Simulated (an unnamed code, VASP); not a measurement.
# Two plane-wave programs on Cu12H

Contents of INCAR:

```
SYSTEM = Cu12H
PREC = Accurate
ENCUT = 520
EDIFF = 1E-6
ISMEAR = 0
SIGMA = 0.1
LREAL = .False.
LASPH = .True.
NELM = 100
ALGO = Normal
ISIF = 2
LWAVE = .False.
LCHARG = .False.
LDIPOL = .True.
IDIPOL = 3
DIPOL = 0.5 0.5 0.298
GGA = PE
IVDW = 12
NBANDS = 78
```

The input KPOINTS:

```
regular mesh
0
Gamma
  5 5 1
  0 0 0
```

Contents of POSCAR:

```
Cu12H
1.0
    5.0378287988      0.0000000000      0.0000000000
    0.0000000000      5.0378287988      0.0000000000
    0.0000000000      0.0000000000     20.6622829064
Cu H
12 1
Direct
    0.2500000000      0.2500000000      0.1935894508
    0.2500000000      0.7500000000      0.1935894508
    0.7500000000      0.2500000000      0.1935894508
    0.7500000000      0.7500000000      0.1935894508
    0.0000000000      0.0000000000      0.2797919997
    0.0000000000      0.5000000000      0.2797919997
    0.5000000000      0.0000000000      0.2797919997
    0.5000000000      0.5000000000      0.2797919997
    0.2500000000      0.2500000000      0.3659945486
    0.2500000000      0.7500000000      0.3659945486
    0.7500000000      0.2500000000      0.3659945486
    0.7500000000      0.7500000000      0.3659945486
    0.2500000000      0.2500000000      0.5160263730
```

Input for the unnamed code:

```yaml
crystal:
  lattice:
    - [5.0378287988, 0.0, 0.0]
    - [0.0, 5.0378287988, 0.0]
    - [0.0, 0.0, 20.6622829064]
  atoms:
    - { symbol: Cu, position: [0.25, 0.25, 0.1935894508] }
    - { symbol: Cu, position: [0.25, 0.75, 0.1935894508] }
    - { symbol: Cu, position: [0.75, 0.25, 0.1935894508] }
    - { symbol: Cu, position: [0.75, 0.75, 0.1935894508] }
    - { symbol: Cu, position: [0.0, 0.0, 0.2797919997] }
    - { symbol: Cu, position: [0.0, 0.5, 0.2797919997] }
    - { symbol: Cu, position: [0.5, 0.0, 0.2797919997] }
    - { symbol: Cu, position: [0.5, 0.5, 0.2797919997] }
    - { symbol: Cu, position: [0.25, 0.25, 0.3659945486] }
    - { symbol: Cu, position: [0.25, 0.75, 0.3659945486] }
    - { symbol: Cu, position: [0.75, 0.25, 0.3659945486] }
    - { symbol: Cu, position: [0.75, 0.75, 0.3659945486] }
    - { symbol: H, position: [0.25, 0.25, 0.516026373] }
basis:
  ecutwfc: 420
kpoints:
  mp_grid: { grid: [5, 5, 1] }
hamiltonian:
  xc: pbe
  pseudopotentials: { kind: paw, paw: { folder: soft_1 } }
  dispersion: d3bj
scf:
  occupations: { method: gaussian, width: 0.1 }
output:
  forces: true
  eigenvalues: true
efield:
  axis: 3
  dipole_correction: true
  ramp_width: 0.04
```

Alike in both runs: task single point; functional PBE; dispersion D3(BJ); k mesh 5 × 5 × 1; occupations gaussian, width 0.1 eV; no spin polarisation.

```csv
,VASP,unnamed code
version,VASP 6.6.1,unnamed code
potentials or method,"VASP PAW PBE potentials, release 64 (Cu, H)","scalar-relativistic, plane waves, PAW"
plane-wave cutoff (eV),520,420
valence electrons in the cell,133,229
```

VASP gave:

```
gap on the k mesh at the Fermi level (eV) : none
rms of the force components (eV/Å)        : 0.184
```

Problem. Which values does the unnamed code return?

Solution. gap on the k mesh at the Fermi level (eV): none; rms of the force components (eV/Å): 0.179.

Atom by atom the forces differ by 0.015 eV/Å (rms over components). A gap of «none» marks a metal or a gap that the smearing closes. VASP's potentials hold 133 valence electrons a cell and the unnamed code's 229, so a difference there can come from the potentials and not from the codes.

Run times:

- unnamed code: 27 s of wall time on 4 threads of an Arm Neoverse V1, started by `dft run input.yaml --threads 4 --pin off --max-ram 12288MiB --backend cpu --events-out ev --progress --plain --runs-dir out`.

Each time is that of a single run on a shared host, so it is rough. A run may also have computed things that aren't shown. The unnamed code was a development build. These times show the scale of the cost.
